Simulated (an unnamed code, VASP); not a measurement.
KF in VASP and in the unnamed code

File POSCAR:

```
KF
1.0
    0.0000000000      2.6766654300      2.6766654300
    2.6766654300      0.0000000000      2.6766654300
    2.6766654300      2.6766654300      0.0000000000
K F
1 1
Direct
    0.0000000000      0.0000000000      0.0000000000
    0.5000000000      0.5000000000      0.5000000000
```

File INCAR.step1:

```
SYSTEM = KF
PREC = Accurate
ENCUT = 520
ISMEAR = -1
SIGMA = 0.02
LREAL = .False.
LASPH = .True.
NELM = 80
GGA = PE
ALGO = Normal
EDIFF = 1E-4
LWAVE = .True.
LCHARG = .False.
```

Contents of INCAR.step2:

```
SYSTEM = KF
PREC = Accurate
ENCUT = 520
EDIFF = 1E-6
ISMEAR = -1
SIGMA = 0.02
LREAL = .False.
LASPH = .True.
NELM = 80
ALGO = Normal
ISIF = 2
LWAVE = .False.
LCHARG = .False.
METAGGA = R2SCAN
LMIXTAU = .True.
IBRION = 2
NSW = 50
EDIFFG = -0.01
ISTART = 1
```

The input KPOINTS:

```
regular mesh
0
Gamma
  10 10 10
  0 0 0
```

Input for the unnamed code:

```yaml
crystal:
  lattice:
    - [0.0, 2.67666543, 2.67666543]
    - [2.67666543, 0.0, 2.67666543]
    - [2.67666543, 2.67666543, 0.0]
  atoms:
    - { symbol: K, position: [0.0, 0.0, 0.0] }
    - { symbol: F, position: [0.5, 0.5, 0.5] }
  symmetry: { tolerance: 0.0003 }
hamiltonian:
  xc: r2scan
  pseudopotentials: { kind: paw, paw: { folder: soft_1 } }
basis:
  ecutwfc: 500
magnetization:
  spin_polarized: false
scf:
  occupations: { method: fermi_dirac, width: 0.02 }
kpoints:
  mp_grid: { grid: [10, 10, 10], shift: [0, 0, 0] }
  band_path:
    path:
      - [0.0, 0.0, 0.0]
      - [0.5, 0.0, 0.5]
      - [0.625, 0.25, 0.625]
      - [0.375, 0.375, 0.75]
      - [0.0, 0.0, 0.0]
      - [0.5, 0.5, 0.5]
      - [0.5, 0.25, 0.75]
      - [0.5, 0.0, 0.5]
    npoints: 10
output:
  forces: true
  stress: true
  eigenvalues: true
  write_potential: true
  elf: true
  volumetric_format: npy
  dos: { e_range: [-12, 8], de: 0.05 }
relax:
  max_steps: 30
```

Alike in both runs: task relaxation of the atoms; functional r2SCAN; k mesh 10 × 10 × 10; occupations fermi-dirac, width 0.02 eV; no spin polarisation.

|  | VASP | unnamed code |
| --- | --- | --- |
| version | VASP 6.6.1 | unnamed code |
| potentials or method | VASP PAW PBE potentials, release 64 (K_sv, F) | PAW plane waves |
| plane-wave cutoff (eV) | 520 | 500 |
| valence electrons in the cell | 16 | 16 |

The unnamed code gave:

| Property | Result |
| --- | --- |
| gap on the k mesh at the Fermi level, each at its own relaxed structure (eV) | 6.81 |

Which values does VASP return?

gap on the k mesh at the Fermi level, each at its own relaxed structure (eV): 6.80.

VASP's potentials were made for PBE, not for r2SCAN. The unnamed code's warnings: stress scf threshold loose.

Noted on VASP's run: the relaxation stopped at its first step, so nothing moved.

Time and hardware:

|  | VASP | unnamed code |
| --- | --- | --- |
| wall time | not given | 4.5 s |
| run on | 1 core | 2 threads |
| processor | virtual AMD Turin | Arm Neoverse V1 |
| launch command | `mpirun -np 1 vasp_std > vasp.out` | `dft run input.yaml --threads 2 --pin off --max-ram 5632MiB --backend cpu --events-out ev --progress --plain --runs-dir out` |

Each run was timed once on a host shared with other jobs, which can slow it. The unnamed code's time covers its whole relaxation. The unnamed code was a development build.
